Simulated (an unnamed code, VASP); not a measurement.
Zn: VASP beside the unnamed code

```
Zn
1.0
    -1.72003    1.52541    1.52541
     1.52541   -1.72003    1.52541
     1.52541    1.52541   -1.72003
Zn
1
Direct
  0.00000 0.00000 0.00000
```

Alike in both runs: task single point; functional LDA; k mesh 22 × 22 × 22; occupations gaussian, width 0.15 eV; no spin polarisation.

|  | VASP | unnamed code |
| --- | --- | --- |
| version | VASP 6.6.1 | unnamed code |
| potentials or method | VASP PAW LDA potentials, release 64 (Zn) | scalar-relativistic, plane waves, PAW |
| plane-wave cutoff (eV) | 520 | 520 |
| valence electrons in the cell | 12 | 12 |

|  | VASP | unnamed code | unnamed code less VASP |
| --- | --- | --- | --- |
| gap on the k mesh at the Fermi level (eV) | none | none | - |
| pressure (GPa) | 5.1 | 4.5 | -0.52 |
| traceless stress, the component that is largest in VASP (GPa) | 8.87 | 8.55 | -0.320 |

LDA's correlation is that of Perdew and Zunger in VASP and of Perdew and Wang (1992) in the unnamed code. A gap of «none» marks a metal or a gap that the smearing closes.

Cost of the runs:

- unnamed code: 22 s of wall time on 1 thread of an Arm Neoverse N1, started by `dft run input.yaml --threads 1 --pin off --max-ram 2048MiB --backend cpu --events-out ev --progress --plain --runs-dir out`.

Each run was timed once on a shared host, so it is rough. A time includes anything else that the run computed. The unnamed code was a development build.
